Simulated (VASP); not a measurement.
## Si4C5: single point with PBE

The system is Si4C5, a slab with vacuum.

```
Si C
1.0
     3.09201    0.00000    0.00000
     0.00000    5.07382    0.00000
     0.00000    0.00000   18.96869
Si C
4 5
Direct
  0.00000 0.99544 0.21087
  0.50000 0.49544 0.25793
  0.50000 0.99367 0.35653
  0.00000 0.46505 0.38534
  0.00000 0.61956 0.21087
  0.50000 0.11956 0.25793
  0.50000 0.62504 0.35690
  0.00000 0.12382 0.39374
  0.00000 0.62382 0.47666
```

```json
{
  "Program": "VASP 6.6.1",
  "Task": "single point",
  "Functional": "PBE",
  "Potentials or basis": "VASP PAW PBE potentials, release 64 (Si, C)",
  "Cutoff": "640 eV",
  "k mesh": "9 × 5 × 1",
  "Occupations": "gaussian, width 0.05 eV",
  "Spin": "collinear spin",
  "Starting moments": "[0.0, 0.0, 0.0, 0.0, 0.0, 0.0, 0.0, 0.0, 2.0] μB"
}
```

- Largest force: 2.722 eV/Å
- Net moment: 0.26 μB per cell
- Site moments: Si +0.00, +0.01, -0.00 (each value once); C -0.01, +0.01, -0.05, +0.17 (each value once) μB
- Valence electrons inside the program's atomic spheres: Si 1.61, 1.63, 1.68, 1.79; C 2.38, 2.48, 2.54, 2.52, 2.07

Forces on the atoms (eV/Å):
```
Si   0.000 -1.885  1.963
Si   0.000  0.784 -2.276
Si   0.000 -0.592  0.206
Si   0.000  1.690  2.041
C    0.000  1.056  1.307
C    0.000  0.334 -1.024
C    0.000 -0.099 -1.818
C    0.000 -1.593 -0.435
C    0.000  0.306  0.037
```

Levels at points of the mesh, in eV from the Fermi level:
Spin up:
```
           k point  band 15  band 16  band 17  band 18  band 19  band 20  band 21  band 22
(0.00, 0.00, 0.00)    -1.16    -0.69    -0.40    -0.07     0.28     1.39     1.41     3.29
```
Spin down:
```csv
k point,band 16,band 17,band 18,band 19,band 20,band 21
"(0.00, 0.00, 0.00)",-0.67,-0.41,-0.11,0.66,1.39,2.20
```

Wall time 9.5 min on 4 MPI ranks on Intel(R) Xeon(R) Platinum 8259CL CPU @ 2.50GHz (Skylake/Cascade Lake), on a shared host, peak memory 0.81 GiB a rank.
